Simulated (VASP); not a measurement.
# Ta2O5 (I4/mmm) in VASP: notebook

The runs below take Ta2O5 through single point, with LDA.

Program: VASP 6.6.1. These are calculated values, not measurements. Logs are shortened: lines on timing, memory, paths and dates and some standing lists are left out, and cuts for length are marked.

## 1. The cell of the first run

It takes space group I4/mmm (No. 139, tetragonal). The conventional cell has a = 4.962 Å, b = 4.962 Å, c = 9.059 Å, α = 90.00°, β = 90.00°, γ = 90.00°. Within 2.4 Å of Ta (site symmetry 4mm) lie 5 O at 1.78 to 1.82 Å. O (site symmetry 4/mmm) has 2 Ta at 1.78 Å within 2.4 Å. O (site symmetry 2/m) has 2 Ta at 1.82 Å and 4 O at 2.48 Å within 2.5 Å.

## 2. Single point, LDA

Input file INCAR:

```
SYSTEM = Ta2O5
  ALGO = Normal
  EDIFF = 1E-6
  ENCUT = 600
  GGA_COMPAT = .FALSE.
  ISIF = 2
  ISMEAR = 0
  LASPH = .TRUE.
  LCHARG = .TRUE.
  LELF = .TRUE.
  LREAL = .FALSE.
  LVHAR = .TRUE.
  LWAVE = .FALSE.
  NBANDS = 35
  NELM = 120
  PREC = Accurate
  SIGMA = 0.05
```

Input file KPOINTS:

```
k-points
0
G
  8 8 8
  0 0 0
```

Input file POSCAR:

```
Ta2O5
1.0
   -2.4810000000      2.4810000000      4.5295500000
    2.4810000000     -2.4810000000      4.5295500000
    2.4810000000      2.4810000000     -4.5295500000
Ta O
2 5
Direct
    0.1963721092      0.1963721092      0.0000000000
    0.8036278908      0.8036278908      0.0000000000
    0.0000000000      0.0000000000      0.0000000000
    0.5000000000      0.0000000000      0.0000000000
    0.0000000000      0.5000000000      0.0000000000
    0.0000000000      0.0000000000      0.5000000000
    0.5000000000      0.5000000000      0.5000000000
```

Potentials or basis: VASP PAW LDA potentials, release 64 (Ta_pv, O).

Command:

```sh
$ cat potpaw_LDA.64/Ta_pv/POTCAR potpaw_LDA.64/O/POTCAR > POTCAR
$ mpirun -np 1 vasp_std > vasp.out
```

OUTCAR:

```text
SYSTEM = Ta2O5
   EDIFF = 1E-6
   ENCUT = 600
   ISIF = 2
   ISMEAR = 0
   LASPH = .TRUE.
   LREAL = .FALSE.
   NELM = 120
   PREC = Accurate

 ion  position               nearest neighbor table
   1  0.196  0.196  0.000-   3 1.78   4 1.82   5 1.82   7 1.82   6 1.82   2 3.56
   2  0.804  0.804  0.000-   3 1.78   4 1.82   5 1.82   6 1.82   7 1.82   1 3.56
   3  0.000  0.000  0.000-   1 1.78   2 1.78
   4  0.500  0.000  0.000-   1 1.82   2 1.82
   5  0.000  0.500  0.000-   1 1.82   2 1.82
   6  0.000  0.000  0.500-   1 1.82   2 1.82
   7  0.500  0.500  0.500-   2 1.82   1 1.82

  LATTYP: Found a body centered tetragonal cell.
 ALAT       =     4.9620000000
 C/A-ratio  =     1.8256952842

  Lattice vectors:

 A1 = (  -2.4810000000,   2.4810000000,   4.5295500000)
 A2 = (   2.4810000000,  -2.4810000000,   4.5295500000)
 A3 = (   2.4810000000,   2.4810000000,  -4.5295500000)

Analysis of symmetry for initial positions (statically):
=====================================================================
 Subroutine PRICEL returns:
 Original cell was already a primitive cell.

 Routine SETGRP: Setting up the symmetry group for a
 body centered tetragonal supercell.

 Subroutine GETGRP returns: Found 16 space group operations
 (whereof 16 operations were pure point group operations)
 out of a pool of 16 trial point group operations.

The static configuration has the point symmetry D_4h.

Analysis of symmetry for dynamics (positions and initial velocities):
=====================================================================
 Subroutine PRICEL returns:
 Original cell was already a primitive cell.

 Routine SETGRP: Setting up the symmetry group for a
 body centered tetragonal supercell.

 Subroutine GETGRP returns: Found 16 space group operations
 (whereof 16 operations were pure point group operations)
 out of a pool of 16 trial point group operations.

The dynamic configuration has the point symmetry D_4h.

 Subroutine INISYM returns: Found 16 space group operations
 (whereof 16 operations are pure point group operations),
 and found     1 'primitive' translations

----------------------------------------------------------------------------------------

                                     Primitive cell

  volume of cell :     111.5241

  direct lattice vectors                    reciprocal lattice vectors
    -2.481000000  2.481000000  4.529550000     0.000000000  0.201531640  0.110386241
     2.481000000 -2.481000000  4.529550000     0.201531640  0.000000000  0.110386241
     2.481000000  2.481000000 -4.529550000     0.201531640  0.201531640  0.000000000

  length of vectors
     5.729532721  5.729532721  5.729532721     0.229782777  0.229782777  0.285008779

  position of ions in fractional coordinates (direct lattice)
     0.196372109  0.196372109  0.000000000
     0.803627891  0.803627891  0.000000000
     0.000000000  0.000000000  0.000000000
     0.500000000  0.000000000  0.000000000
     0.000000000  0.500000000  0.000000000
     0.000000000  0.000000000  0.500000000
     0.500000000  0.500000000  0.500000000

  ion indices of the primitive-cell ions
   primitive index   ion index
                 1           1
                 2           2
                 3           3
                 4           4
                 5           5
                 6           6
                 7           7

----------------------------------------------------------------------------------------

 KPOINTS: k-points

Automatic generation of k-mesh.
 Grid dimensions read from file:
 generate k-points for:    8    8    8

 Generating k-lattice:

  Cartesian coordinates                     Fractional coordinates (reciprocal lattice)
     0.000000000  0.025191455  0.013798280     0.125000000  0.000000000  0.000000000
     0.025191455  0.000000000  0.013798280     0.000000000  0.125000000  0.000000000
     0.025191455  0.025191455  0.000000000     0.000000000  0.000000000  0.125000000

  Length of vectors
     0.028722847  0.028722847  0.035626097

  Shift w.r.t. Gamma in fractional coordinates (k-lattice)
     0.000000000  0.000000000  0.000000000

 Subroutine IBZKPT returns following result:
 ===========================================

 Found     59 irreducible k-points:

 Following reciprocal coordinates:
            Coordinates               Weight
  0.000000  0.000000  0.000000      1.000000
  0.125000  0.000000 -0.000000      8.000000
  0.250000  0.000000 -0.000000      8.000000
  0.375000  0.000000 -0.000000      8.000000
  0.500000  0.000000 -0.000000      4.000000
  0.125000  0.125000 -0.000000      8.000000
[... 16 lines left out ...]
  0.250000  0.125000  0.125000     16.000000
  0.375000  0.125000  0.125000      8.000000
 [... further k-points ...]
   k-points           NKPTS =     59   k-points in BZ     NKDIM =     59   number of bands    NBANDS=     35
   number of dos      NEDOS =    301   number of ions     NIONS =      7
   total plane-waves  NPLWV = 110592
   dimension x,y,z NGX =    48 NGY =   48 NGZ =   48
   dimension x,y,z NGXF=    96 NGYF=   96 NGZF=   96
   ions per type =               2   5
   NGX,Y,Z   is equivalent  to a cutoff of  13.93, 13.93, 13.93 a.u.
   NGXF,Y,Z  is equivalent  to a cutoff of  27.85, 27.85, 27.85 a.u.
 SYSTEM =  Ta2O5
   PREC   = accura    normal or accurate (medium, high low for compatibility)
   ISTART =      0    job   : 0-new  1-cont  2-samecut
   ICHARG =      2    charge: 1-file 2-atom 10-const
   ISPIN  =      1    spin polarized calculation?
   LNONCOLLINEAR =      F non collinear calculations
   LSORBIT =      F    spin-orbit coupling
   LASPH  =      T    aspherical Exc in radial PAW
   ENCUT  =  600.0 eV  44.10 Ry    6.64 a.u.  11.44 11.44 11.44*2*pi/ulx,y,z
   NELM   =    120;   NELMIN=  2; NELMDL= -5     # of ELM steps
   EDIFF  = 0.1E-05   stopping-criterion for ELM
   LREAL  =      F    real-space projection
   EDIFFG = 0.1E-04   stopping-criterion for IOM
   NSW    =      0    number of steps for IOM
   IBRION =     -1    ionic relax: 0-MD 1-quasi-New 2-CG
   NFREE  =      0    steps in history (QN), initial steepest desc. (CG)
   ISIF   =      2    stress and relaxation
   ISYM   =      2    0-nonsym 1-usesym 2-fastsym
   POTIM  = 0.5000    time-step for ionic-motion
   TEBEG  =    0.0;   TEEND  =   0.0 temperature during run
   PSTRESS=    0.0 pullay stress
   NELECT =      52.0000    total number of electrons
   NUPDOWN=      -1.0000    fix difference up-down
   EMIN   =  10.00;   EMAX   =-10.00  energy-range for DOS
   EFERMI =   0.00;   METHOD = LEGACY
   ISMEAR =     0;   SIGMA  =   0.05  broadening in eV -4-tet -1-fermi 0-gaus
   EFERMI_NEDOS =   21; number of points for ismear=-14 and -15
   IALGO  =     38    algorithm
   IMIX   =      4    mixing-type and parameters
     AMIX     =   0.40;   BMIX     =  1.00
     AMIX_MAG =   1.60;   BMIX_MAG =  1.00
  volume/ion in A,a.u.               =      15.93       107.51
  Fermi-wavevector in a.u.,A,eV,Ry     =   1.269462  2.398936 21.926253  1.611534
  Thomas-Fermi vector in A             =   2.402502
   LORBIT       =      0    0 simple, 1 ext, 2 COOP (PROOUT), +10 PAW based schemes
   GGA     = CA    functional components
   LHFCALC =     F    Hartree Fock is set to
   AEXX    =    0.0000 exact exchange contribution
   IVDW    =     0    specifies the selected vdW correction
   LEPSILON=     F    determine dielectric tensor
   LRPA    =     F    only Hartree local field effects (RPA)
 non-spin polarized calculation
 Gauss-broadening in eV      SIGMA  =   0.05
  energy-cutoff  :      600.00
  volume of cell :      111.52
 maximum number of plane-waves:      3760
 NGX is ok and might be reduce to    48

 number of electron      51.9999995 magnetization

 Free energy of the ion-electron system (eV)
  ---------------------------------------------------
  ext. energy  EPLUGINS =         0.00000000
  ---------------------------------------------------
  free energy    TOTEN  =       -71.04242667 eV

  energy without entropy =      -71.04242667  energy(sigma->0) =      -71.04242667

 E-fermi :   1.0999     XC(G=0):  -9.3178

 val. band max:        0.8330688961   @ k =   0.0000   0.0000   0.0000
 cond. band min:       2.5300975639   @ k =   0.0000   0.0000   0.0000
 fundamental gap:      1.6970286678
 Fermi energy:         1.0999350593

 k-point     1 :       0.0000    0.0000    0.0000
  band No.  band energies     occupation
      1     -33.9152      2.00000
      2     -33.6970      2.00000
      3     -33.6970      2.00000
      4     -33.6821      2.00000
      5     -33.4629      2.00000
      6     -33.4629      2.00000
[... 27 lines left out ...]
     34       8.9032      0.00000
     35       9.0712      0.00000

 k-point     2 :       0.1250    0.0000   -0.0000
  band No.  band energies     occupation
      1     -33.9149      2.00000
      2     -33.7062      2.00000
      3     -33.6883      2.00000
      4     -33.6660      2.00000
      5     -33.4720      2.00000
      6     -33.4715      2.00000
[... 27 lines left out ...]
     34       8.7663      0.00000
     35       9.0610      0.00000

 k-point     3 :       0.2500    0.0000   -0.0000
  band No.  band energies     occupation
      1     -33.9144      2.00000
      2     -33.7130      2.00000
      3     -33.6636      2.00000
      4     -33.6389      2.00000
      5     -33.4980      2.00000
      6     -33.4955      2.00000
[... 27 lines left out ...]
     34       8.2085      0.00000
     35       8.2992      0.00000

 k-point     4 :       0.3750    0.0000   -0.0000
  band No.  band energies     occupation
      1     -33.9143      2.00000
      2     -33.7146      2.00000
      3     -33.6263      2.00000
      4     -33.6062      2.00000
      5     -33.5364      2.00000
      6     -33.5300      2.00000
[... 27 lines left out ...]
     34       7.6570      0.00000
     35       7.6669      0.00000

 k-point     5 :       0.5000    0.0000   -0.0000
  band No.  band energies     occupation
      1     -33.9144      2.00000
      2     -33.7145      2.00000
      3     -33.5862      2.00000
      4     -33.5771      2.00000
      5     -33.5719      2.00000
      6     -33.5658      2.00000
[... 638 lines left out ...]
 k-point    22 :       0.1250    0.1250    0.1250
  band No.  band energies     occupation
      1     -33.9137      2.00000
      2     -33.7064      2.00000
      3     -33.6998      2.00000
      4     -33.5878      2.00000
      5     -33.5622      2.00000
      6     -33.4553      2.00000
[... 27 lines left out ...]
     34       8.3166      0.00000
     35       8.3312      0.00000

 k-point    23 :       0.2500    0.1250    0.1250
  band No.  band energies     occupation
      1     -33.9117      2.00000
      2     -33.7134      2.00000
      3     -33.6898      2.00000
      4     -33.6314      2.00000
      5     -33.5194      2.00000
      6     -33.4608      2.00000
[... 27 lines left out ...]
     34       7.7556      0.00000
     35       8.1750      0.00000

 k-point    24 :       0.3750    0.1250    0.1250
  band No.  band energies     occupation
      1     -33.9108      2.00000
      2     -33.7151      2.00000
      3     -33.6758      2.00000
      4     -33.6581      2.00000
      5     -33.4845      2.00000
      6     -33.4827      2.00000
[... 27 lines left out ...]
     34       7.4798      0.00000
     35       7.8889      0.00000

 [... further k-points ...]

------------------------ aborting loop because EDIFF is reached ----------------------------------------

  FORCE on cell =-STRESS in cart. coord.  units (eV):
  Direction    XX          YY          ZZ          XY          YZ          ZX
  --------------------------------------------------------------------------------------
  -------------------------------------------------------------------------------------
  Total       27.5287494     27.5287494     20.2783146      0.0000000      0.0000000      0.0000000
  in kB      395.4836070    395.4836070    291.3223885      0.0000000      0.0000000      0.0000000
  external PRESSURE =     360.7632008 kB  Pullay stress =       0.0000000 kB

 VOLUME and BASIS-vectors are now :
 -----------------------------------------------------------------------------
  energy-cutoff  :      600.00
  volume of cell :      111.52
      direct lattice vectors                 reciprocal lattice vectors
    -2.481000000  2.481000000  4.529550000     0.000000000  0.201531640  0.110386241
     2.481000000 -2.481000000  4.529550000     0.201531640  0.000000000  0.110386241
     2.481000000  2.481000000 -4.529550000     0.201531640  0.201531640  0.000000000

 POSITION                                       TOTAL-FORCE (eV/Angst)
 -----------------------------------------------------------------------------------
      0.00000      0.00000      1.77895        -0.000000     -0.000000     -0.180849
      0.00000      0.00000      7.28015        -0.000000     -0.000000      0.180849
      0.00000      0.00000      0.00000         0.000000      0.000000     -0.000000
     -1.24050      1.24050      2.26478         0.000000      0.000000      0.000000
      1.24050     -1.24050      2.26478         0.000000      0.000000     -0.000000
      1.24050      1.24050     -2.26478         0.000000      0.000000     -0.000000
      1.24050      1.24050      2.26478         0.000000      0.000000     -0.000000
 -----------------------------------------------------------------------------------
    total drift:                                0.000000      0.000000     -0.000000

  FREE ENERGIE OF THE ION-ELECTRON SYSTEM (eV)
  ---------------------------------------------------
  free  energy   TOTEN  =       -71.0424266741 eV

  energy  without entropy=      -71.0424266741  energy(sigma->0) =      -71.04242667
```

It took 6.5 min on 1 thread of Oxide Virtual Turin-like, shared host; peak memory 0.36 GiB.

What came out:

| Quantity | Value |
| --- | --- |
| Free energy | -71.0424 eV |
| Pressure | 36.1 GPa |
| Largest force | 0.181 eV/Å |
| Band gap on the k mesh | 1.70 eV |

Forces in eV/Å, atoms in the order of the input:
```
Ta   0.000  0.000 -0.181
Ta   0.000  0.000  0.181
O    0.000  0.000  0.000
O    0.000  0.000  0.000
O    0.000  0.000  0.000
O    0.000  0.000  0.000
O    0.000  0.000  0.000
```

Levels at points of the mesh, in eV from the valence-band top:
```csv
k point,band 23,band 24,band 25,band 26,band 27,band 28,band 29,band 30
"(0.00, 0.00, 0.00)",-1.82,-1.32,-1.32,0.00,1.70,2.28,2.28,2.49
"(0.50, 0.00, 0.00)",-3.12,-2.54,-1.04,-1.02,3.69,4.43,4.55,4.78
"(0.50, 0.50, 0.00)",-2.80,-2.78,-2.11,-2.04,2.28,4.42,4.66,5.59
"(0.50, 0.50, 0.50)",-1.88,-1.40,-1.40,0.00,1.91,4.66,4.66,5.22
```

Caveat: the stress differs along the axes, from 29 to 40 GPa; spin-orbit coupling is left out, which moves the levels of the heavy elements. A k mesh can miss the band edges.

(Continued in part 2 of 2.)
